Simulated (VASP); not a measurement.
# B3C2 (R3m) in VASP: further runs

Runs on B3C2. Level: PBE. Tasks: relaxation of cell and atoms, single point.

Everything below comes from runs of VASP 6.6.1. Logs are shortened: lines on timing, memory, paths and dates and some standing lists are left out, and cuts for length are marked.

### 1 The cell of the first run

The structure is trigonal, space group R3m (No. 160). The conventional cell has a = 5.746 Å, b = 5.746 Å, c = 11.744 Å, α = 90.00°, β = 90.00°, γ = 120.00°. Within 2.1 Å of B (site symmetry m) lie 1 C at 1.57 Å and 5 B at 1.77 to 1.96 Å. B (site symmetry m) has 2 C at 1.53 to 1.64 Å and 4 B at 1.85 to 1.86 Å within 2.0 Å. B (site symmetry m) has 4 C at 1.68 to 2.20 Å and 3 B at 1.86 to 1.96 Å within 2.3 Å. C (site symmetry m) has 4 B at 1.53 to 1.68 Å within 2.0 Å. C (site symmetry 3m) has 2 C at 1.31 to 1.32 Å within 1.7 Å. C (site symmetry 3m) has 1 C at 1.32 Å and 3 B at 1.64 Å within 1.8 Å. C (site symmetry 3m) has 1 C at 1.31 Å and 3 B at 1.74 Å within 1.8 Å.

### 2 Relaxation of cell and atoms, PBE

The input, INCAR:

```
SYSTEM = B3C2
  PREC = Accurate
  ENCUT = 600
  EDIFF = 1E-7
  ISMEAR = 0
  SIGMA = 0.1
  LREAL = Auto
  LASPH = .True.
  NELM = 80
  ALGO = Normal
  ISIF = 3
  LWAVE = .False.
  LCHARG = .False.
  GGA = PE
  IBRION = 2
  NSW = 100
  EDIFFG = -0.01
```

The input, KPOINTS:

```
regular mesh
0
Gamma
  6 6 6
  0 0 0
```

The input, POSCAR:

```
B3C2
1.0
    2.8727923241      1.6586074217      3.9145898654
   -2.8727923241      1.6586074217      3.9145898654
    0.0000000000     -3.3172148433      3.9145898654
B C
9 6
Direct
    0.0128108459      0.3211109555      0.0128108459
    0.3211109555      0.0128108459      0.0128108459
    0.0128108459      0.0128108459      0.3211109555
    0.6757612830      0.2000374264      0.2000374264
    0.2000374264      0.2000374264      0.6757612830
    0.7968600930      0.2720788861      0.7968600930
    0.2720788861      0.7968600930      0.7968600930
    0.7968600930      0.7968600930      0.2720788861
    0.2000374264      0.6757612830      0.2000374264
    0.0461677747      0.5978912107      0.0461677747
    0.5978912107      0.0461677747      0.0461677747
    0.0461677747      0.0461677747      0.5978912107
    0.5073780482      0.5073780482      0.5073780482
    0.3953989999      0.3953989999      0.3953989999
    0.6186283364      0.6186283364      0.6186283364
```

Potentials or basis: VASP PAW PBE potentials, release 64 (B, C).

Run with:

```sh
$ cat potpaw_PBE.64/B/POTCAR potpaw_PBE.64/C/POTCAR > POTCAR
$ mpirun -np 1 vasp_std > vasp.out
```

OUTCAR:

```text
SYSTEM = B3C2
   PREC = Accurate
   ENCUT = 600
   EDIFF = 1E-7
   ISMEAR = 0
   LREAL = Auto
   LASPH = .True.
   NELM = 80
   ISIF = 3
   GGA = PE
   IBRION = 2
   NSW = 100
   EDIFFG = -0.01

 ion  position               nearest neighbor table
   1  0.013  0.321  0.013-  10 1.57   2 1.77   3 1.77   5 1.85   4 1.85   6 1.96
   2  0.321  0.013  0.013-  11 1.57   1 1.77   3 1.77   5 1.85   9 1.85   7 1.96
   3  0.013  0.013  0.321-  12 1.57   2 1.77   1 1.77   9 1.85   4 1.85   8 1.96
   4  0.676  0.200  0.200-  11 1.53  14 1.64   3 1.85   1 1.85   8 1.86   6 1.86
   5  0.200  0.200  0.676-  12 1.53  14 1.64   1 1.85   2 1.85   6 1.86   7 1.86
   6  0.797  0.272  0.797-  12 1.68  11 1.68  15 1.74   5 1.86   4 1.86   1 1.96
   7  0.272  0.797  0.797-  12 1.68  10 1.68  15 1.74   5 1.86   9 1.86   2 1.96
   8  0.797  0.797  0.272-  10 1.68  11 1.68  15 1.74   9 1.86   4 1.86   3 1.96
   9  0.200  0.676  0.200-  10 1.53  14 1.64   3 1.85   2 1.85   8 1.86   7 1.86
  10  0.046  0.598  0.046-   9 1.53   1 1.57   8 1.68   7 1.68
  11  0.598  0.046  0.046-   4 1.53   2 1.57   8 1.68   6 1.68
  12  0.046  0.046  0.598-   5 1.53   3 1.57   6 1.68   7 1.68
  13  0.507  0.507  0.507-  15 1.31  14 1.32
  14  0.395  0.395  0.395-  13 1.32   9 1.64   4 1.64   5 1.64
  15  0.619  0.619  0.619-  13 1.31   7 1.74   6 1.74   8 1.74

  LATTYP: Found a trigonal (rhomboedric) cell.
 ALAT       =     5.1310747540
 COS(alpha) =     0.3730660691

  Lattice vectors:

 A1 = (   2.8727923241,   1.6586074217,   3.9145898654)
 A2 = (  -2.8727923241,   1.6586074217,   3.9145898654)
 A3 = (   0.0000000000,  -3.3172148433,   3.9145898654)

Analysis of symmetry for initial positions (statically):
=====================================================================
 Subroutine PRICEL returns:
 Original cell was already a primitive cell.

 Routine SETGRP: Setting up the symmetry group for a
 trigonal (rhombohedral) supercell.

 Subroutine GETGRP returns: Found  6 space group operations
 (whereof  6 operations were pure point group operations)
 out of a pool of 12 trial point group operations.

The static configuration has the point symmetry C_3v.

Analysis of symmetry for dynamics (positions and initial velocities):
=====================================================================
 Subroutine PRICEL returns:
 Original cell was already a primitive cell.

 Routine SETGRP: Setting up the symmetry group for a
 trigonal (rhombohedral) supercell.

 Subroutine GETGRP returns: Found  6 space group operations
 (whereof  6 operations were pure point group operations)
 out of a pool of 12 trial point group operations.

The dynamic configuration has the point symmetry C_3v.

 Subroutine INISYM returns: Found  6 space group operations
 (whereof  6 operations are pure point group operations),
 and found     1 'primitive' translations

----------------------------------------------------------------------------------------

                                     Primitive cell

  volume of cell :     111.9142

  direct lattice vectors                    reciprocal lattice vectors
     2.872792324  1.658607422  3.914589865     0.174046692  0.100485904  0.085151534
    -2.872792324  1.658607422  3.914589865    -0.174046692  0.100485904  0.085151534
     0.000000000 -3.317214843  3.914589865     0.000000000 -0.200971809  0.085151534

  length of vectors
     5.131074754  5.131074754  5.131074754     0.218266928  0.218266928  0.218266928

  position of ions in fractional coordinates (direct lattice)
     0.012810846  0.321110956  0.012810846
     0.321110956  0.012810846  0.012810846
     0.012810846  0.012810846  0.321110956
     0.675761283  0.200037426  0.200037426
     0.200037426  0.200037426  0.675761283
     0.796860093  0.272078886  0.796860093
     0.272078886  0.796860093  0.796860093
     0.796860093  0.796860093  0.272078886
     0.200037426  0.675761283  0.200037426
     0.046167775  0.597891211  0.046167775
     0.597891211  0.046167775  0.046167775
     0.046167775  0.046167775  0.597891211
     0.507378048  0.507378048  0.507378048
     0.395399000  0.395399000  0.395399000
     0.618628336  0.618628336  0.618628336

  ion indices of the primitive-cell ions
   primitive index   ion index
                 1           1
                 2           2
                 3           3
                 4           4
                 5           5
                 6           6
                 7           7
                 8           8
                 9           9
                10          10
                11          11
                12          12
                13          13
                14          14
                15          15

----------------------------------------------------------------------------------------

 KPOINTS: regular mesh

Automatic generation of k-mesh.
 Grid dimensions read from file:
 generate k-points for:    6    6    6

 Generating k-lattice:

  Cartesian coordinates                     Fractional coordinates (reciprocal lattice)
     0.029007782  0.016747651  0.014191922     0.166666667 -0.000000000  0.000000000
    -0.029007782  0.016747651  0.014191922    -0.000000000  0.166666667  0.000000000
     0.000000000 -0.033495301  0.014191922     0.000000000  0.000000000  0.166666667

  Length of vectors
     0.036377821  0.036377821  0.036377821

  Shift w.r.t. Gamma in fractional coordinates (k-lattice)
     0.000000000  0.000000000  0.000000000

 Subroutine IBZKPT returns following result:
 ===========================================

 Found     32 irreducible k-points:

 Following reciprocal coordinates:
            Coordinates               Weight
  0.000000  0.000000  0.000000      1.000000
  0.166667  0.000000 -0.000000      6.000000
  0.333333  0.000000 -0.000000      6.000000
  0.500000  0.000000 -0.000000      3.000000
  0.166667  0.166667 -0.000000      6.000000
  0.333333  0.166667  0.000000     12.000000
[... 16 lines left out ...]
  0.500000  0.500000  0.166667      6.000000
 -0.333333  0.500000  0.166667     12.000000
 [... further k-points ...]
   k-points           NKPTS =     32   k-points in BZ     NKDIM =     32   number of bands    NBANDS=     33
   number of dos      NEDOS =    301   number of ions     NIONS =     15
   total plane-waves  NPLWV =  74088
   dimension x,y,z NGX =    42 NGY =   42 NGZ =   42
   dimension x,y,z NGXF=    84 NGYF=   84 NGZF=   84
   ions per type =               9   6
   NGX,Y,Z   is equivalent  to a cutoff of  13.61, 13.61, 13.61 a.u.
   NGXF,Y,Z  is equivalent  to a cutoff of  27.22, 27.22, 27.22 a.u.
 SYSTEM =  B3C2
   PREC   = accura    normal or accurate (medium, high low for compatibility)
   ISTART =      0    job   : 0-new  1-cont  2-samecut
   ICHARG =      2    charge: 1-file 2-atom 10-const
   ISPIN  =      1    spin polarized calculation?
   LNONCOLLINEAR =      F non collinear calculations
   LSORBIT =      F    spin-orbit coupling
   LASPH  =      T    aspherical Exc in radial PAW
   ENCUT  =  600.0 eV  44.10 Ry    6.64 a.u.  10.25 10.25 10.25*2*pi/ulx,y,z
   NELM   =     80;   NELMIN=  2; NELMDL= -5     # of ELM steps
   EDIFF  = 0.1E-06   stopping-criterion for ELM
   LREAL  =      T    real-space projection
   EDIFFG = -.1E-01   stopping-criterion for IOM
   NSW    =    100    number of steps for IOM
   IBRION =      2    ionic relax: 0-MD 1-quasi-New 2-CG
   NFREE  =      1    steps in history (QN), initial steepest desc. (CG)
   ISIF   =      3    stress and relaxation
   ISYM   =      2    0-nonsym 1-usesym 2-fastsym
   POTIM  = 0.5000    time-step for ionic-motion
   TEBEG  =    0.0;   TEEND  =   0.0 temperature during run
   PSTRESS=    0.0 pullay stress
   NELECT =      51.0000    total number of electrons
   NUPDOWN=      -1.0000    fix difference up-down
   EMIN   =  10.00;   EMAX   =-10.00  energy-range for DOS
   EFERMI =   0.00;   METHOD = LEGACY
   ISMEAR =     0;   SIGMA  =   0.10  broadening in eV -4-tet -1-fermi 0-gaus
   EFERMI_NEDOS =   21; number of points for ismear=-14 and -15
   IALGO  =     38    algorithm
   IMIX   =      4    mixing-type and parameters
     AMIX     =   0.40;   BMIX     =  1.00
     AMIX_MAG =   1.60;   BMIX_MAG =  1.00
  volume/ion in A,a.u.               =       7.46        50.35
  Fermi-wavevector in a.u.,A,eV,Ry     =   1.259804  2.380685 21.593902  1.587107
  Thomas-Fermi vector in A             =   2.393346
   LORBIT       =      0    0 simple, 1 ext, 2 COOP (PROOUT), +10 PAW based schemes
   GGA     = PE    functional components
   LHFCALC =     F    Hartree Fock is set to
   AEXX    =    0.0000 exact exchange contribution
   IVDW    =     0    specifies the selected vdW correction
   LEPSILON=     F    determine dielectric tensor
   LRPA    =     F    only Hartree local field effects (RPA)
 conjugate gradient relaxation of ions
 non-spin polarized calculation
 Gauss-broadening in eV      SIGMA  =   0.10
  energy-cutoff  :      600.00
  volume of cell :      111.91
 maximum number of plane-waves:      3766
 NGX is ok and might be reduce to    42

--------------------------------------- Ionic step        1  -------------------------------------------

 number of electron      50.9999999 magnetization

 Free energy of the ion-electron system (eV)
  ---------------------------------------------------
  ext. energy  EPLUGINS =         0.00000000
  ---------------------------------------------------
  free energy    TOTEN  =      -109.60951614 eV

  energy without entropy =     -109.57838074  energy(sigma->0) =     -109.59394844

------------------------ aborting loop because EDIFF is reached ----------------------------------------

  FORCE on cell =-STRESS in cart. coord.  units (eV):
  Direction    XX          YY          ZZ          XY          YZ          ZX
  --------------------------------------------------------------------------------------
  -------------------------------------------------------------------------------------
  Total       -0.2608204     -0.2608204     -0.2993595      0.0000000     -0.0000000     -0.0000000
  in kB       -3.7339351     -3.7339351     -4.2856654      0.0000000     -0.0000000     -0.0000000
  external PRESSURE =      -3.9178452 kB  Pullay stress =       0.0000000 kB
[... 377 lines left out ...]
  energy  without entropy=     -109.5789522780  energy(sigma->0) =     -109.59444401

--------------------------------------- Ionic step        9  -------------------------------------------

 number of electron      50.9999999 magnetization

 Free energy of the ion-electron system (eV)
  ---------------------------------------------------
  ext. energy  EPLUGINS =         0.00000000
  ---------------------------------------------------
  free energy    TOTEN  =      -109.60994958 eV

  energy without entropy =     -109.57898007  energy(sigma->0) =     -109.59446483

 E-fermi :   6.7898     XC(G=0): -11.4602

 val. band max:        6.7621053941   @ k =  -0.1667   0.1667   0.0000
 cond. band min:       6.7932795326   @ k =   0.1667   0.1667   0.1667
 fundamental gap:      0.0311741385
 Fermi energy:         6.7898238773

 k-point     1 :       0.0000    0.0000    0.0000
  band No.  band energies     occupation
      1     -12.1254      2.00000
      2      -9.5676      2.00000
      3      -8.5723      2.00000
      4      -7.2933      2.00000
      5      -7.2933      2.00000
      6      -4.5456      2.00000
[... 853 lines left out ...]
     32      11.9151      0.00000
     33      12.1741      0.00000

 [... further k-points ...]

------------------------ aborting loop because EDIFF is reached ----------------------------------------

  FORCE on cell =-STRESS in cart. coord.  units (eV):
  Direction    XX          YY          ZZ          XY          YZ          ZX
  --------------------------------------------------------------------------------------
  -------------------------------------------------------------------------------------
  Total        0.0043313      0.0043313     -0.0163569      0.0000000     -0.0000000     -0.0000000
  in kB        0.0621206      0.0621206     -0.2345929      0.0000000     -0.0000000     -0.0000000
  external PRESSURE =      -0.0367839 kB  Pullay stress =       0.0000000 kB
[... 30 lines left out ...]
  FREE ENERGIE OF THE ION-ELECTRON SYSTEM (eV)
  ---------------------------------------------------
  free  energy   TOTEN  =      -109.6099495808 eV

  energy  without entropy=     -109.5789800741  energy(sigma->0) =     -109.59446483

 reached required accuracy - stopping structural energy minimisation
```

Wall time 12 min (1 thread of Intel Xeon Platinum 8488C (Sapphire Rapids), shared host); peak memory 0.31 GiB.

What came out:

* Free energy: -109.6099 eV
* Relaxed volume: 7.45 Å³/atom
* Relaxed cell: a = 5.128 Å, b = 5.128 Å, c = 5.128 Å, α = 68.09°, β = 68.09°, γ = 68.09°
* Space group after relaxing (to 0.1 Å): R3m (No. 160)
* Energy gained by relaxing: 0.0 meV/atom
* Ionic steps: 9
* Pressure after relaxing: 0.0 GPa
* Largest force after relaxing: 0.009 eV/Å
* Band gap on the k mesh: zero (an odd number of electrons rules out a gap without spin polarisation)

Forces on the atoms (eV/Å):
```
B   -0.006  0.003  0.003
B    0.006  0.003  0.003
B    0.000 -0.007  0.003
B    0.003  0.002 -0.003
B    0.000 -0.003 -0.003
B    0.000  0.000 -0.001
B    0.000  0.000 -0.001
B    0.000  0.001 -0.001
B   -0.003  0.002 -0.003
C    0.007 -0.004 -0.004
C   -0.007 -0.004 -0.004
C    0.000  0.008 -0.004
C    0.000  0.000  0.005
C    0.000  0.000  0.000
C    0.000  0.000  0.009
```

The path:
```
step  energy change (eV)  largest force (eV/Å)  pressure (GPa)  volume (Å³)
   1              0.0000                0.0306           -0.39       111.91
   2             -0.0002                0.0713            0.30       111.62
   3             -0.0003                0.0432            0.04       111.73
   4             -0.0003                0.0785           -0.01       111.70
   5             -0.0004                0.0311            0.02       111.72
   6             -0.0004                0.0698            0.00       111.71
   7             -0.0004                0.0429            0.00       111.71
   8             -0.0004                0.0252            0.00       111.71
   9             -0.0004                0.0088            0.00       111.71
```

Final structure:
```xyz
15
Lattice="2.8710 1.6576 3.9123 -2.8710 1.6576 3.9123 0.0000 -3.3152 3.9123" Properties=species:S:1:pos:R:3 pbc="T T T"
B    -0.8852    0.5111    1.3554
B     0.8852    0.5111    1.3554
B     0.0000   -1.0222    1.3554
B     1.3644    0.7877    4.2079
B     0.0000   -1.5755    4.2079
B     1.5071   -0.8702    7.3014
B    -1.5071   -0.8702    7.3014
B     0.0000    1.7403    7.3014
B    -1.3644    0.7877    4.2079
C    -1.5838    0.9144    2.6993
C     1.5838    0.9144    2.6993
C     0.0000   -1.8288    2.6993
C     0.0000    0.0000    5.9566
C     0.0000    0.0000    4.6414
C     0.0000    0.0000    7.2625
```

Levels at points of the mesh, in eV from the Fermi level:
| k point | band 23 | band 24 | band 25 | band 26 | band 27 | band 28 |
| --- | --- | --- | --- | --- | --- | --- |
| (0.00, 0.00, 0.00) | -3.01 | -2.57 | 0.07 | 0.07 | 1.86 | 1.86 |
| (0.50, 0.00, 0.00) | -3.57 | -3.48 | -0.41 | -0.24 | 1.09 | 1.67 |
| (0.50, 0.50, 0.00) | -3.76 | -2.05 | -1.11 | 0.38 | 0.48 | 1.09 |
| (0.50, 0.50, 0.50) | -2.83 | -2.36 | -0.19 | -0.19 | 0.56 | 1.01 |

Caveat: an odd number of electrons without spin polarisation forces a metal; a magnetic or distorted state may lie lower.

### 3 Single point, PBE

The input, INCAR:

```
SYSTEM = B3C2
  ALGO = Normal
  EDIFF = 1E-6
  ENCUT = 600
  GGA = PE
  GGA_COMPAT = .False.
  ISIF = 2
  ISMEAR = 0
  LASPH = .True.
  LCHARG = .False.
  LREAL = .False.
  LWAVE = .False.
  NBANDS = 38
  NELM = 120
  PREC = Accurate
  SIGMA = 0.1
```

The input, KPOINTS:

```
k-points
0
Gamma
  6 6 6
  0 0 0
```

The input, POSCAR:

```
B3C2
1.0
    2.8716575634      1.6579522673      3.9124262499
   -2.8716575634      1.6579522673      3.9124262499
    0.0000000000     -3.3159045345      3.9124262499
B C
9 6
Direct
    0.0127802330      0.3209578819      0.0127802330
    0.3209578819      0.0127802330      0.0127802330
    0.0127802330      0.0127802330      0.3209578819
    0.6752682699      0.2001179898      0.2001179898
    0.2001179898      0.2001179898      0.6752682699
    0.7970971366      0.2717769163      0.7970971366
    0.2717769163      0.7970971366      0.7970971366
    0.7970971366      0.7970971366      0.2717769163
    0.2001179898      0.6752682699      0.2001179898
    0.0462403449      0.5976494898      0.0462403449
    0.5976494898      0.0462403449      0.0462403449
    0.0462403449      0.0462403449      0.5976494898
    0.5075719852      0.5075719852      0.5075719852
    0.3955465578      0.3955465578      0.3955465578
    0.6187574903      0.6187574903      0.6187574903
```

Potentials or basis: VASP PAW PBE potentials, release 64 (B, C).

Run with:

```sh
$ cat potpaw_PBE.64/B/POTCAR potpaw_PBE.64/C/POTCAR > POTCAR
$ mpirun -np 1 vasp_std > vasp.out
```

Run time: 2.9 min. Hardware: 1 thread of Intel Xeon (Emerald Rapids), shared host; peak memory 0.31 GiB.

It converged, with:

- Free energy: -109.6062 eV
- Pressure: 0.0 GPa
- Largest force: 0.045 eV/Å
- Band gap on the k mesh: zero (an odd number of electrons rules out a gap without spin polarisation)

Forces in eV/Å, atoms in the order of the input:
```
B   -0.007  0.004  0.001
B    0.007  0.004  0.001
B    0.000 -0.008  0.001
B   -0.003 -0.002  0.021
B    0.000  0.003  0.021
B   -0.009  0.005  0.004
B    0.009  0.005  0.004
B    0.000 -0.010  0.004
B    0.003 -0.002  0.021
C    0.001 -0.001 -0.028
C   -0.001 -0.001 -0.028
C    0.000  0.001 -0.028
C    0.000  0.000 -0.010
C    0.000  0.000 -0.029
C    0.000  0.000  0.045
```

Stress tensor (GPa, compression positive):
```
-0.10  0.00  0.00
 0.00 -0.10  0.00
 0.00  0.00  0.13
```

Levels at points of the mesh, in eV from the Fermi level:
| k point | band 21 | band 22 | band 23 | band 24 | band 25 | band 26 | band 27 | band 28 | band 29 | band 30 |
| --- | --- | --- | --- | --- | --- | --- | --- | --- | --- | --- |
| (0.00, 0.00, 0.00) | -3.92 | -3.01 | -3.01 | -2.56 | 0.06 | 0.06 | 1.87 | 1.87 | 2.89 | 3.35 |
| (0.50, 0.00, 0.00) | -3.99 | -3.92 | -3.56 | -3.47 | -0.41 | -0.24 | 1.10 | 1.67 | 2.14 | 3.87 |
| (0.50, 0.50, 0.00) | -4.21 | -4.16 | -3.76 | -2.04 | -1.11 | 0.38 | 0.49 | 1.10 | 1.88 | 2.77 |
| (0.50, 0.50, 0.50) | -4.74 | -2.82 | -2.82 | -2.36 | -0.19 | -0.19 | 0.57 | 1.03 | 1.03 | 1.96 |

Caveat: an odd number of electrons without spin polarisation forces a metal; a magnetic or distorted state may lie lower.

The gap in the log of VASP goes by the Fermi energy; the results here count the filled bands.